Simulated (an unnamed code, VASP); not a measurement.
Ti in VASP and in the unnamed code

POSCAR

```
Ti
1.0
    3.0036000000      0.0000000000      0.0000000000
   -1.5018000000      2.6011939028      0.0000000000
    0.0000000000      0.0000000000      5.0095000000
Ti
2
Direct
    0.3333333333      0.6666666667      0.2500000000
    0.6666666667      0.3333333333      0.7500000000
```

The input INCAR.step1:

```
SYSTEM = Ti
PREC = Accurate
ENCUT = 520
ISMEAR = 1
SIGMA = 0.05
LREAL = .FALSE.
LASPH = .TRUE.
NELM = 60
NBANDS = 19
GGA = PE
ALGO = Normal
EDIFF = 1E-4
LWAVE = .TRUE.
LCHARG = .FALSE.
```

INCAR.step2

```
SYSTEM = Ti
PREC = Accurate
ENCUT = 520
EDIFF = 1E-6
ISMEAR = 1
SIGMA = 0.05
LREAL = .FALSE.
LASPH = .TRUE.
NELM = 60
ALGO = Normal
ISIF = 2
LWAVE = .FALSE.
LCHARG = .FALSE.
METAGGA = R2SCAN
LMIXTAU = .TRUE.
NBANDS = 19
ISTART = 1
```

KPOINTS

```
Automatic mesh
0
G
  18 18 10
  0 0 0
```

Input for the unnamed code:

```yaml
crystal:
  lattice:
    - [3.0036, 0.0, 0.0]
    - [-1.5018, 2.6011939028, 0.0]
    - [0.0, 0.0, 5.0095]
  atoms:
    - { symbol: Ti, position: [0.3333333333, 0.6666666667, 0.25] }
    - { symbol: Ti, position: [0.6666666667, 0.3333333333, 0.75] }
basis:
  ecutwfc: 520.0
kpoints:
  mp_grid: { grid: [18, 18, 10] }
hamiltonian:
  xc: r2scan
scf:
  occupations: { method: cold, width: 0.05 }
output:
  forces: true
  stress: true
  eigenvalues: true
```

Alike in both runs: task single point; functional r2SCAN; k mesh 18 × 18 × 10; no spin polarisation.

|  | VASP | unnamed code |
| --- | --- | --- |
| version | VASP 6.6.1 | unnamed code |
| potentials or method | VASP PAW PBE potentials, release 64 (Ti_sv) | scalar-relativistic, plane waves, PAW |
| plane-wave cutoff (eV) | 520 | 520 |
| occupations | methfessel-paxton of order 1, width 0.05 eV | cold, width 0.05 eV |
| valence electrons in the cell | 24 | 24 |

|  | VASP | unnamed code | unnamed code less VASP |
| --- | --- | --- | --- |
| gap on the k mesh at the Fermi level (eV) | none | none | - |
| pressure (GPa) | -11.3 | -11.6 | -0.24 |
| traceless stress, the component that is largest in VASP (GPa) | -4.09 | -4.06 | +0.027 |

VASP's potentials were made for PBE, not for r2SCAN. A gap of «none» marks a metal or a gap that the smearing closes.

How long it took:

- unnamed code: 12 s of wall time on 1 thread of an Arm Neoverse V2, started by `dft run input.yaml --threads 1 --pin off --max-ram 2048MiB --backend cpu --events-out ev --progress --plain --runs-dir out`.

Each run was timed once on a host shared with other jobs, which can slow it. A time includes anything else that the run computed. The unnamed code was a development build.
